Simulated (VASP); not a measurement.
# AlGa2N3 (Imm2) in VASP: notebook

AlGa2N3 is run at these levels: r2SCAN, PBE; tasks: single point.

Program: VASP 6.6.1. These are calculated values, not measurements. Logs are shortened: lines on timing, memory, paths and dates and some standing lists are left out, and cuts for length are marked.

### 1 The cell of the first run

It takes space group Imm2 (No. 44, orthorhombic). The conventional cell has a = 3.151 Å, b = 9.453 Å, c = 4.451 Å, α = 90.00°, β = 90.00°, γ = 90.00°. Within 2.5 Å of Al (site symmetry mm2) lie 4 N at 1.88 to 1.90 Å. Within 2.5 Å of N (site symmetry mm2) lie 2 Al at 1.90 Å and 2 Ga at 1.96 Å. Within 2.5 Å of N (site symmetry m) lie 1 Al at 1.88 Å and 3 Ga at 1.95 Å. Within 2.6 Å of Ga (site symmetry m) lie 4 N at 1.95 to 1.96 Å.

### 2 Single point, r2SCAN

POSCAR reads:

```
AlGa2N3
1.0
   -1.5754990494      4.7262793681      2.2257097409
    1.5754990494     -4.7262793681      2.2257097409
    1.5754990494      4.7262793681     -2.2257097409
Al N Ga
1 3 2
Direct
   -0.0007737540     -0.0007737540      0.0000000000
    0.7626038156      0.2626038156      0.5000000000
    0.4065403792      0.2437908474      0.1627495318
    0.0810413157      0.2437908474      0.8372504682
    0.6661769274      0.0002941218      0.6658828056
    0.3344113162      0.0002941218      0.3341171944
```

INCAR.step1 reads:

```
PREC = Accurate
ENCUT = 520
ISMEAR = -1
SIGMA = 0.02
LREAL = False
LASPH = True
NELM = 80
NBANDS = 31
GGA = PE
ALGO = Normal
EDIFF = 1E-4
LWAVE = True
LCHARG = False
```

INCAR.step2 reads:

```
PREC = Accurate
ENCUT = 520
EDIFF = 1E-7
ISMEAR = -1
SIGMA = 0.02
LREAL = False
LASPH = True
NELM = 80
ALGO = Normal
ISIF = 2
LWAVE = False
LCHARG = False
METAGGA = R2SCAN
LMIXTAU = True
NBANDS = 31
ISTART = 1
```

KPOINTS reads:

```
Automatic mesh
0
Gamma
  8 8 8
```

Potentials or basis: VASP PAW PBE potentials, release 64 (Al, N, Ga_d).

The run is started by

```
$ cat potpaw_PBE.64/Al/POTCAR potpaw_PBE.64/N/POTCAR potpaw_PBE.64/Ga_d/POTCAR > POTCAR
$ cp INCAR.step1 INCAR
$ mpirun -np 1 vasp_std > vasp.out
$ cp INCAR.step2 INCAR
$ mpirun -np 1 vasp_std > vasp.out
```

OUTCAR:

```text
PREC = Accurate
   ENCUT = 520
   EDIFF = 1E-7
   ISMEAR = -1
   LREAL = False
   LASPH = True
   NELM = 80
   ISIF = 2
   METAGGA = R2SCAN
   ISTART = 1

 ion  position               nearest neighbor table
   1  0.999  0.999  0.000-   4 1.88   3 1.88   2 1.90   2 1.90   5 3.14   5 3.14   6 3.14   6 3.14

   2  0.763  0.263  0.500-   1 1.90   1 1.90   5 1.96   6 1.96
   3  0.407  0.244  0.163-   1 1.88   5 1.95   5 1.95   6 1.95
   4  0.081  0.244  0.837-   1 1.88   6 1.95   6 1.95   5 1.95
   5  0.666  0.000  0.666-   3 1.95   3 1.95   4 1.95   2 1.96   1 3.14   1 3.14
   6  0.334  0.000  0.334-   4 1.95   4 1.95   3 1.95   2 1.96   1 3.14   1 3.14

  LATTYP: Found a body centered orthorhombic cell.
 ALAT       =     3.1509980988
 B/A-ratio  =     1.4127014178
 C/A-ratio  =     2.9998617707

  Lattice vectors:

 A1 = (   1.5754990494,  -4.7262793681,  -2.2257097409)
 A2 = (  -1.5754990494,  -4.7262793681,   2.2257097409)
 A3 = (  -1.5754990494,   4.7262793681,  -2.2257097409)

Analysis of symmetry for initial positions (statically):
=====================================================================
 Subroutine PRICEL returns:
 Original cell was already a primitive cell.

 Routine SETGRP: Setting up the symmetry group for a
 body centered orthorhombic supercell.

 Subroutine GETGRP returns: Found  4 space group operations
 (whereof  4 operations were pure point group operations)
 out of a pool of  8 trial point group operations.

The static configuration has the point symmetry C_2v.

Analysis of symmetry for dynamics (positions and initial velocities):
=====================================================================
 Subroutine PRICEL returns:
 Original cell was already a primitive cell.

 Routine SETGRP: Setting up the symmetry group for a
 body centered orthorhombic supercell.

 Subroutine GETGRP returns: Found  4 space group operations
 (whereof  4 operations were pure point group operations)
 out of a pool of  8 trial point group operations.

The dynamic configuration has the point symmetry C_2v.

 Subroutine INISYM returns: Found  4 space group operations
 (whereof  4 operations are pure point group operations),
 and found     1 'primitive' translations

----------------------------------------------------------------------------------------

                                     Primitive cell

  volume of cell :      66.2928

  direct lattice vectors                    reciprocal lattice vectors
    -1.575499049  4.726279368  2.225709741     0.000000000  0.105791461  0.224647442
     1.575499049 -4.726279368  2.225709741     0.317359760  0.000000000  0.224647442
     1.575499049  4.726279368 -2.225709741     0.317359760  0.105791461  0.000000000

  length of vectors
     5.456527996  5.456527996  5.456527996     0.248310907  0.388823469  0.334528101

  position of ions in fractional coordinates (direct lattice)
     0.999226246  0.999226246  0.000000000
     0.762603816  0.262603816  0.500000000
     0.406540379  0.243790847  0.162749532
     0.081041316  0.243790847  0.837250468
     0.666176927  0.000294122  0.665882806
     0.334411316  0.000294122  0.334117194

  ion indices of the primitive-cell ions
   primitive index   ion index
                 1           1
                 2           2
                 3           3
                 4           4
                 5           5
                 6           6

----------------------------------------------------------------------------------------

 KPOINTS: Automatic mesh

Automatic generation of k-mesh.
 Grid dimensions read from file:
 generate k-points for:    8    8    8

 Generating k-lattice:

  Cartesian coordinates                     Fractional coordinates (reciprocal lattice)
     0.000000000  0.013223933  0.028080930     0.125000000  0.000000000  0.000000000
     0.039669970  0.000000000  0.028080930     0.000000000  0.125000000  0.000000000
     0.039669970  0.013223933  0.000000000     0.000000000  0.000000000  0.125000000

  Length of vectors
     0.031038863  0.048602934  0.041816013

  Shift w.r.t. Gamma in fractional coordinates (k-lattice)
     0.000000000  0.000000000  0.000000000

 Subroutine IBZKPT returns following result:
 ===========================================

 Found     95 irreducible k-points:

 Following reciprocal coordinates:
            Coordinates               Weight
  0.000000  0.000000  0.000000      1.000000
  0.125000 -0.000000  0.000000      4.000000
  0.250000 -0.000000  0.000000      4.000000
  0.375000 -0.000000  0.000000      4.000000
  0.500000 -0.000000  0.000000      2.000000
 -0.000000  0.125000  0.000000      4.000000
[... 16 lines left out ...]
  0.125000  0.375000  0.000000      8.000000
  0.250000  0.375000  0.000000      8.000000
 [... further k-points ...]
   k-points           NKPTS =     95   k-points in BZ     NKDIM =     95   number of bands    NBANDS=     31
   number of dos      NEDOS =    301   number of ions     NIONS =      6
   total plane-waves  NPLWV =  74088
   dimension x,y,z NGX =    42 NGY =   42 NGZ =   42
   dimension x,y,z NGXF=    84 NGYF=   84 NGZF=   84
   ions per type =               1   3   2
   NGX,Y,Z   is equivalent  to a cutoff of  12.80, 12.80, 12.80 a.u.
   NGXF,Y,Z  is equivalent  to a cutoff of  25.59, 25.59, 25.59 a.u.
 SYSTEM =  unknown system
   PREC   = accura    normal or accurate (medium, high low for compatibility)
   ISTART =      1    job   : 0-new  1-cont  2-samecut
   ICHARG =      0    charge: 1-file 2-atom 10-const
   ISPIN  =      1    spin polarized calculation?
   LNONCOLLINEAR =      F non collinear calculations
   LSORBIT =      F    spin-orbit coupling
   LASPH  =      T    aspherical Exc in radial PAW
   ENCUT  =  520.0 eV  38.22 Ry    6.18 a.u.  10.15 10.15 10.15*2*pi/ulx,y,z
   NELM   =     80;   NELMIN=  2; NELMDL=  0     # of ELM steps
   EDIFF  = 0.1E-06   stopping-criterion for ELM
   LREAL  =      F    real-space projection
   EDIFFG = 0.1E-05   stopping-criterion for IOM
   NSW    =      0    number of steps for IOM
   IBRION =     -1    ionic relax: 0-MD 1-quasi-New 2-CG
   NFREE  =      0    steps in history (QN), initial steepest desc. (CG)
   ISIF   =      2    stress and relaxation
   ISYM   =      2    0-nonsym 1-usesym 2-fastsym
   POTIM  = 0.5000    time-step for ionic-motion
   TEBEG  =    0.0;   TEEND  =   0.0 temperature during run
   PSTRESS=    0.0 pullay stress
   NELECT =      44.0000    total number of electrons
   NUPDOWN=      -1.0000    fix difference up-down
   EMIN   =  10.00;   EMAX   =-10.00  energy-range for DOS
   EFERMI =   0.00;   METHOD = LEGACY
   ISMEAR =    -1;   SIGMA  =   0.02  broadening in eV -4-tet -1-fermi 0-gaus
   EFERMI_NEDOS =   21; number of points for ismear=-14 and -15
   IALGO  =     38    algorithm
   IMIX   =      4    mixing-type and parameters
     AMIX     =   0.40;   BMIX     =  1.00
     AMIX_MAG =   1.60;   BMIX_MAG =  1.00
  volume/ion in A,a.u.               =      11.05        74.56
  Fermi-wavevector in a.u.,A,eV,Ry     =   1.428029  2.698584 27.745911  2.039267
  Thomas-Fermi vector in A             =   2.548135
   LORBIT       =      0    0 simple, 1 ext, 2 COOP (PROOUT), +10 PAW based schemes
   METAGGA = R2SCAN    functional components
   LHFCALC =     F    Hartree Fock is set to
   AEXX    =    0.0000 exact exchange contribution
   IVDW    =     0    specifies the selected vdW correction
   LEPSILON=     F    determine dielectric tensor
   LRPA    =     F    only Hartree local field effects (RPA)
 non-spin polarized calculation
  energy-cutoff  :      520.00
  volume of cell :       66.29
 maximum number of plane-waves:      1805
 NGX is ok and might be reduce to    42
   NGX = 21   NGY = 21   NGZ = 21

 number of electron      44.0000003 magnetization

 Free energy of the ion-electron system (eV)
  ---------------------------------------------------
  ext. energy  EPLUGINS =         0.00000000
  ---------------------------------------------------
  free energy    TOTEN  =       -62.97535531 eV

  energy without entropy =      -62.97535531  energy(sigma->0) =      -62.97535531

 E-fermi :   5.7703     XC(G=0): -12.2829

 val. band max:        5.3000183614   @ k =   0.0000   0.0000   0.0000
 cond. band min:       8.2599286870   @ k =   0.0000   0.0000   0.0000
 fundamental gap:      2.9599103255
 Fermi energy:         5.7703041834

 k-point     1 :       0.0000    0.0000    0.0000
  band No.  band energies     occupation
      1     -11.1720      2.00000
      2      -9.8711      2.00000
      3      -9.6822      2.00000
      4      -8.2465      2.00000
      5      -8.2409      2.00000
      6      -8.2178      2.00000
[... 23 lines left out ...]
     30      17.1085      0.00000
     31      17.4665      0.00000

 k-point     2 :       0.1250   -0.0000    0.0000
  band No.  band energies     occupation
      1     -11.0933      2.00000
      2      -9.8879      2.00000
      3      -9.7051      2.00000
      4      -8.2427      2.00000
      5      -8.2374      2.00000
      6      -8.2118      2.00000
[... 23 lines left out ...]
     30      17.1184      0.00000
     31      17.4717      0.00000

 k-point     3 :       0.2500   -0.0000    0.0000
  band No.  band energies     occupation
      1     -10.8745      2.00000
      2      -9.9351      2.00000
      3      -9.7716      2.00000
      4      -8.2303      2.00000
      5      -8.2264      2.00000
      6      -8.1861      2.00000
[... 23 lines left out ...]
     30      17.1979      0.00000
     31      17.3469      0.00000

 k-point     4 :       0.3750   -0.0000    0.0000
  band No.  band energies     occupation
      1     -10.5734      2.00000
      2     -10.0139      2.00000
      3      -9.8697      2.00000
      4      -8.2172      2.00000
      5      -8.2073      2.00000
      6      -8.1462      2.00000
[... 23 lines left out ...]
     30      16.6819      0.00000
     31      16.8893      0.00000

 k-point     5 :       0.5000   -0.0000    0.0000
  band No.  band energies     occupation
      1     -10.3556      2.00000
      2     -10.1240      2.00000
      3      -9.9192      2.00000
      4      -8.2123      2.00000
      5      -8.1835      2.00000
      6      -8.1759      2.00000
[... 23 lines left out ...]
     30      16.4463      0.00000
     31      16.8611      0.00000
[... 542 lines left out ...]
     30      17.1404      0.00000
     31      17.4100      0.00000

 k-point    22 :      -0.0000    0.3750    0.0000
  band No.  band energies     occupation
      1     -10.1693      2.00000
      2      -9.8573      2.00000
      3      -9.6141      2.00000
      4      -8.1873      2.00000
      5      -8.1671      2.00000
      6      -8.0870      2.00000
[... 23 lines left out ...]
     30      16.8655      0.00000
     31      17.0323      0.00000

 k-point    23 :       0.1250    0.3750    0.0000
  band No.  band energies     occupation
      1     -10.1008      2.00000
      2      -9.8863      2.00000
      3      -9.6251      2.00000
      4      -8.1902      2.00000
      5      -8.1729      2.00000
      6      -8.0790      2.00000
[... 23 lines left out ...]
     30      16.7294      0.00000
     31      16.9562      0.00000

 k-point    24 :       0.2500    0.3750    0.0000
  band No.  band energies     occupation
      1     -10.0659      2.00000
      2      -9.9094      2.00000
      3      -9.6277      2.00000
      4      -8.1807      2.00000
      5      -8.1681      2.00000
      6      -8.0837      2.00000
[... 23 lines left out ...]
     30      16.4882      0.00000
     31      17.3109      0.00000

 [... further k-points ...]

------------------------ aborting loop because EDIFF is reached ----------------------------------------

  FORCE on cell =-STRESS in cart. coord.  units (eV):
  Direction    XX          YY          ZZ          XY          YZ          ZX
  --------------------------------------------------------------------------------------
  -------------------------------------------------------------------------------------
  Total        0.2446542      0.2512682      0.2563363      0.0000000      0.0000000      0.0000000
  in kB        5.9128552      6.0727043      6.1951891      0.0000000      0.0000000      0.0000000
  external PRESSURE =       6.0602496 kB  Pullay stress =       0.0000000 kB

 VOLUME and BASIS-vectors are now :
 -----------------------------------------------------------------------------
  energy-cutoff  :      520.00
  volume of cell :       66.29
      direct lattice vectors                 reciprocal lattice vectors
    -1.575499049  4.726279368  2.225709741     0.000000000  0.105791461  0.224647442
     1.575499049 -4.726279368  2.225709741     0.317359760  0.000000000  0.224647442
     1.575499049  4.726279368 -2.225709741     0.317359760  0.105791461  0.000000000

 POSITION                                       TOTAL-FORCE (eV/Angst)
 -----------------------------------------------------------------------------------
      0.00000      0.00000      4.44798        -0.000000      0.000000     -0.000097
      0.00000      4.72628      1.16896        -0.000000     -0.000000      0.088611
      0.00000      1.53840      1.08522        -0.000000     -0.066212     -0.052027
      1.57550      3.18788     -1.14049         0.000000      0.066212     -0.052027
      0.00000      6.29430      0.00131         0.000000      0.003267      0.007770
      0.00000      3.15826      0.00131        -0.000000     -0.003267      0.007770
 -----------------------------------------------------------------------------------
    total drift:                               -0.000058     -0.000278      0.016967

  FREE ENERGIE OF THE ION-ELECTRON SYSTEM (eV)
  ---------------------------------------------------
  free  energy   TOTEN  =       -62.9753553145 eV

  energy  without entropy=      -62.9753553145  energy(sigma->0) =      -62.97535531
```

Run time: 50 min. Hardware: 1 thread of Oxide Virtual Turin-like, shared host; peak memory 0.36 GiB.

Results:

```
Free energy            : -62.9754 eV
Pressure               : 0.6 GPa
Largest force          : 0.089 eV/Å
Band gap on the k mesh : 2.96 eV
```

Forces in eV/Å, atoms in the order of the input:
```
Al   0.000  0.000  0.000
N    0.000  0.000  0.089
N    0.000 -0.066 -0.052
N    0.000  0.066 -0.052
Ga   0.000  0.003  0.008
Ga   0.000 -0.003  0.008
```

Levels at points of the mesh, in eV from the valence-band top:
```csv
k point,band 18,band 19,band 20,band 21,band 22,band 23,band 24,band 25,band 26,band 27
"(0.00, 0.00, 0.00)",-1.79,-1.59,-0.09,-0.04,0.00,2.96,6.37,6.61,8.79,10.00
"(0.50, 0.00, 0.00)",-1.50,-1.24,-1.07,-0.81,-0.77,5.68,6.07,6.53,8.94,9.49
"(0.00, 0.50, 0.00)",-3.40,-2.27,-2.19,-0.86,-0.83,5.91,7.07,7.13,8.58,9.33
"(0.50, 0.50, 0.00)",-2.90,-2.50,-2.50,-1.78,-1.68,3.83,6.57,6.82,7.38,8.61
"(0.50, 0.50, 0.50)",-2.47,-1.76,-1.52,-0.57,-0.14,3.88,5.79,6.06,8.00,10.16
```

Caveat: the PAW data sets were made with another functional, which shifts forces and pressure a little.

(Part 1 of 2 ends here.)
